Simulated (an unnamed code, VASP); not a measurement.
# One calculation of TiTe2, two programs

Contents of INCAR:

```
SYSTEM = TiTe2
  AGGAC = 1.0
  AGGAX = 1.0
  ALDAC = 0.0
  ALDAX = 1.0
  ALGO = Normal
  EDIFF = 1E-6
  EDIFFG = -0.01
  ENCUT = 600
  GGA = B5
  IBRION = 2
  ISIF = 3
  ISMEAR = -1
  LASPH = .TRUE.
  LCHARG = .FALSE.
  LREAL = .FALSE.
  LWAVE = .FALSE.
  NELM = 100
  NSW = 60
  PREC = Accurate
  SIGMA = 0.05
```

The input KPOINTS:

```
k-points
0
G
  8 8 4
  0 0 0
```

The input POSCAR:

```
TiTe2
1.0
    3.7770000000      0.0000000000      0.0000000000
   -1.8885000000      3.2709779501      0.0000000000
    0.0000000000      0.0000000000      6.4980000000
Te Ti
2 1
Direct
    0.3333333333      0.6666666667      0.7372000000
    0.6666666667      0.3333333333      0.2628000000
    0.0000000000      0.0000000000      0.0000000000
```

Contents of input.yaml:

```yaml
crystal:
  lattice:
    - [3.777, 0.0, 0.0]
    - [-1.8885, 3.2709779501, 0.0]
    - [0.0, 0.0, 6.498]
  atoms:
    - { symbol: Te, position: [0.3333333333, 0.6666666667, 0.7372] }
    - { symbol: Te, position: [0.6666666667, 0.3333333333, 0.2628] }
    - { symbol: Ti, position: [0.0, 0.0, 0.0] }
hamiltonian:
  xc: blyp
  pseudopotentials: { kind: paw }
kpoints:
  mp_grid: { grid: [8, 8, 4] }
scf:
  occupations: { method: fermi_dirac, width: 0.05 }
output:
  forces: true
  stress: true
  eigenvalues: true
relax:
  f_tol: 0.01
  max_steps: 40
  cell: { stress_tol: 0.05 }
```

Alike in both runs: task relaxation of cell and atoms; functional BLYP; k mesh 8 × 8 × 4; occupations fermi-dirac, width 0.05 eV; no spin polarisation.

|  | VASP | unnamed code |
| --- | --- | --- |
| version | VASP 6.6.1 | unnamed code |
| potentials or method | VASP PAW PBE potentials, release 64 (Te, Ti_sv) | unnamed-code PAW |
| plane-wave cutoff (eV) | 600 | 420 |
| valence electrons in the cell | 24 | 44 |

```tsv
	VASP	unnamed code	unnamed code less VASP
gap on the k mesh at the Fermi level, each at its own relaxed structure (eV)	none	none	-
relaxed volume (Å³/atom)	37.95	44.01	+6.064
relaxed length of the cell vector where the two differ most in proportion (Å)	8.589	9.962	+1.3732
```

VASP's potentials were made for PBE, not for BLYP. A gap of «none» marks a metal or a gap that the smearing closes. One of these differences is far larger than is usual between the two programs; its cause wasn't traced. VASP's potentials hold 24 valence electrons a cell and the unnamed code's 44, so a difference there can come from the potentials and not from the codes.

Spin-orbit coupling is off throughout. Noted on VASP's run: the volume moved by over 15 %. Noted on the unnamed code's run: the volume moved by over 15 %; the plane-wave basis is chosen anew once the cell has moved, so the energies of steps on either side of that aren't comparable.

Time and hardware:

|  | VASP | unnamed code |
| --- | --- | --- |
| wall time | not given | 55 s |
| run on | 1 core | 2 threads |
| processor | AMD EPYC 9R45 (Zen 5) | Intel Xeon Platinum 8488C (Sapphire Rapids) |
| launch command | `mpirun -np 1 vasp_std > vasp.out` | `dft run input.yaml --threads 2 --pin off --max-ram 5632MiB --backend cpu --events-out ev --progress --plain --runs-dir out` |

Each time is that of a single run on a host shared with other jobs, which can slow it. The unnamed code's time covers its whole relaxation, of 24 steps. The unnamed code was a development build. These times show the scale of the cost.
